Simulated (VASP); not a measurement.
Input of a VASP 6.6.1 run:

File INCAR:

```
  PREC = Accurate
  ENCUT = 520
  EDIFF = 1E-7
  ISMEAR = 0
  SIGMA = 0.1
  LREAL = F
  LASPH = T
  NELM = 60
  ALGO = Normal
  ISIF = 2
  LWAVE = F
  LCHARG = F
  GGA = PS
  NBANDS = 33
```

KPOINTS

```
Automatic mesh
0
Gamma
  12 12 12
```

File POSCAR:

```
TaN
1.0
    5.1789208695      0.0000000000      0.0000000000
   -2.5894604347      4.4850770372      0.0000000000
    0.0000000000      0.0000000000      2.8959972775
Ta N
3 3
Direct
    0.3333333333      0.6666666667      0.5000000000
    0.6666666667      0.3333333333      0.5000000000
    0.0000000000      0.0000000000      0.0000000000
    0.3933709401      0.0000000000      0.0000000000
    0.6066290599      0.6066290599      0.0000000000
    0.0000000000      0.3933709401      0.0000000000
```

Potentials or basis: VASP PAW PBE potentials, release 64 (Ta_pv, N).

The run is started by

```console
$ cat potpaw_PBE.64/Ta_pv/POTCAR potpaw_PBE.64/N/POTCAR > POTCAR
$ mpirun -np 1 vasp_std > vasp.out
```

(1) Predict the band gap on the k mesh.

(2) What does it give for the pressure?

(3) Estimate the largest force.

Results:

(1) zero (bands 24 and 25 overlap by 3.21 eV).

(2) 0.9 GPa.

(3) 0.009 eV/Å.

Caveat: the PAW data sets were made with another functional, which shifts forces and pressure a little; spin-orbit coupling is left out, which moves the levels of the heavy elements.

The PBEsol single point behind this (6 atoms in its input) needed 98 s on one MPI rank of Intel Xeon 6975P-C (Granite Rapids). The host was shared with other jobs.
